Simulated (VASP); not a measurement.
BiW (rocksalt type), 2 atoms in the cell. The structure is cubic, space group Fm-3m (No. 225). The conventional cell has a = 5.639 Å, b = 5.639 Å, c = 5.639 Å, α = 90.00°, β = 90.00°, γ = 90.00°. Within 3.7 Å of W (site symmetry m-3m) lie 6 Bi at 2.82 Å. Within 3.7 Å of Bi (site symmetry m-3m) lie 6 W at 2.82 Å. 

```yaml
Program: VASP 6.6.1
Task: single point
Functional: PBEsol
Potentials_or_basis: VASP PAW PBE potentials, release 64 (W_sv, Bi_d)
Cutoff: 500 eV
k_mesh: 11 × 11 × 11
Occupations: fermi-dirac, width 0.05 eV
Spin: no spin polarisation
Dipole_correction: no
Further_INCAR_settings: ALGO = Normal; EDIFF = 1e-06; NBANDS = 22
```

Potentials or basis: VASP PAW PBE potentials, release 64 (W_sv, Bi_d).

Run with:

```bash
$ cat potpaw_PBE.64/W_sv/POTCAR potpaw_PBE.64/Bi_d/POTCAR > POTCAR
$ mpirun -np 1 vasp_std > vasp.out
```

Hardware: 1 thread of Intel Xeon 8481C, with other jobs on the host.

Estimate the wall time of this run.

It took 47 s on 1 thread of Intel Xeon 8481C, on a shared host, peak memory 0.2 GiB. Counts: scf iterations 12, k points 56.
